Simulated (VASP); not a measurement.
Write the native input for VASP 6.6.1 that does the following.

* Task: single point
* Functional: PBE
* Potentials or basis: VASP PAW PBE potentials, release 64 (Ga_d, Sb)
* Cutoff: 520 eV
* k mesh: 6 × 4 × 4
* Occupations: gaussian, width 0.2 eV
* Spin: no spin polarisation
* Dipole correction: no
* Further INCAR settings: ALGO = Normal; EDIFF = 1e-06; NBANDS = 46

The structure of GaSb lies in POSCAR:

```
GaSb
1.0
   -0.0005074401      3.1119407640      3.1114680530
    6.1999791622      3.1017440422     -3.1019432093
   -6.2066611053      3.1089054544     -3.1077605686
Ga Sb
4 4
Direct
    0.0006592236     -0.0002216144      1.0000398589
    0.5006282685      0.5001335450     -0.0002100048
    0.4993367038      0.0004045064      0.5003326158
    0.9993123492      0.5001570152      0.4998422802
    0.5007042833      0.1248102144      0.8753110577
    1.0006232175      0.6249326608      0.8749073347
    0.9993866155      0.1248090110      0.3749824848
    0.4993493387      0.6249746617      0.3747943729
```

These files were run (other wordings do the same):

INCAR

```
SYSTEM = GaSb
  PREC = Accurate
  ENCUT = 520
  EDIFF = 1E-6
  ISMEAR = 0
  SIGMA = 0.2
  LREAL = .FALSE.
  LASPH = .TRUE.
  NELM = 60
  ALGO = Normal
  ISIF = 2
  LWAVE = .FALSE.
  LCHARG = .FALSE.
  GGA = PE
  NBANDS = 46
```

KPOINTS

```
Automatic mesh
0
G
  6 4 4
  0 0 0
```

Potentials or basis: VASP PAW PBE potentials, release 64 (Ga_d, Sb).

Run with:

```sh
$ cat potpaw_PBE.64/Ga_d/POTCAR potpaw_PBE.64/Sb/POTCAR > POTCAR
$ mpirun -np 1 vasp_std > vasp.out
```

It gave:

```json
{"Pressure": "0.2 GPa", "Largest force": "0.018 eV/Å", "Band gap on the k mesh": "0.01 eV"}
```

Caveat: semilocal functionals underestimate gaps, and a narrow one can read as zero; spin-orbit coupling is left out, which moves the levels of the heavy elements.

Wall time 4.9 min on 1 thread of AMD EPYC 9R45 96-Core Processor (Zen 5), on a shared host, peak memory 0.6 GiB.
